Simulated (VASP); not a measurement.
Set up this calculation in VASP 6.6.1, as the native input.

```yaml
Task: single point
Functional: PBEsol
Potentials_or_basis: VASP PAW PBE potentials, release 64 (Sn_d, Si)
Cutoff: 500 eV
k_mesh: 10 × 10 × 6
Occupations: gaussian, width 0.01 eV
Spin: no spin polarisation
Dipole_correction: no
Further_INCAR_settings: ALGO = Normal; EDIFF = 1e-06; NBANDS = 21
```

The structure of Si3Sn lies in POSCAR:

```
Si3Sn
1.0
   -0.0000003335     -2.8332785187     -2.8678067663
   -2.8332785187     -0.0000003335     -2.8678067663
    2.8529420276      2.8529420276     -5.7555163344
Sn Si
1 3
Direct
    0.5010452093      0.5010452093      0.4980568932
   -0.0002881065     -0.0002881065     -0.0002560280
    0.6309020653      0.6309020653      0.1062311617
    0.1183408318      0.1183408318      0.6459679731
```

This cell differs from its parent crystal: strained cell.

The input as run:

INCAR

```
  ALGO = Normal
  EDIFF = 1E-6
  ENCUT = 500
  GGA = PS
  GGA_COMPAT = False
  ISIF = 2
  ISMEAR = 0
  LASPH = True
  LCHARG = False
  LREAL = False
  LWAVE = False
  NBANDS = 21
  NELM = 120
  PREC = Accurate
  SIGMA = 0.01
```

KPOINTS

```
k-points
0
Gamma
  10 10 6
```

Potentials or basis: VASP PAW PBE potentials, release 64 (Sn_d, Si).

Run with:

```console
$ cat potpaw_PBE.64/Sn_d/POTCAR potpaw_PBE.64/Si/POTCAR > POTCAR
$ mpirun -np 1 vasp_std > vasp.out
```

It gave:

```yaml
Pressure: 0.6 GPa
Largest_force: 0.015 eV/Å
Band_gap_on_the_k_mesh: 0.01 eV (least direct gap 0.32 eV)
```

Caveat: the cell differs from its parent crystal (strained cell); the PAW data sets were made with another functional, which shifts forces and pressure a little; spin-orbit coupling is left out, which moves the levels of the heavy elements.

Run time: 2.1 min on 1 thread of Oxide Virtual Turin-like Processor, with other jobs on the host, peak memory 0.38 GiB.
